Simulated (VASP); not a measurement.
A run of VASP 6.6.1:

File INCAR:

```
PREC = Accurate
ENCUT = 600
EDIFF = 1E-6
ISMEAR = 0
SIGMA = 0.15
LREAL = F
LASPH = T
NELM = 120
ALGO = Normal
ISIF = 2
LWAVE = F
LCHARG = T
GGA = PE
LELF = T
LVHAR = T
NBANDS = 35
GGA_COMPAT = F
```

The input KPOINTS:

```
Automatic mesh
0
Gamma
  4 4 2
```

File POSCAR:

```
AlGa3N2
1.0
    3.0102019226      0.0000000022      0.0000000000
   -1.5051009632      2.6069113344      0.0000000000
    0.0000000000      0.0000000000      9.3298729689
Al Ga N
1 3 2
Direct
    0.6666666667      0.3333333333      0.0000000000
    0.6666666667      0.3333333333      0.2777759094
    0.6666666667      0.3333333333      0.7222240906
    0.0000000000      0.0000000000      0.5000000000
    0.3333333333      0.6666666667      0.8630084661
    0.3333333333      0.6666666667      0.1369915339
```

Potentials or basis: VASP PAW PBE potentials, release 64 (Al, Ga_d, N).

Command:

```console
$ cat potpaw_PBE.64/Al/POTCAR potpaw_PBE.64/Ga_d/POTCAR potpaw_PBE.64/N/POTCAR > POTCAR
$ mpirun -np 1 vasp_std > vasp.out
```

Hardware: 1 thread of Intel(R) Xeon(R) Processor (Emerald Rapids) (shared host).

Q: How long does it take, and how much memory?

A: Wall time 38 s on 1 thread of Intel(R) Xeon(R) Processor (Emerald Rapids), with other jobs on the host, peak memory 0.2 GiB. Counts: scf iterations 15, k points 8.
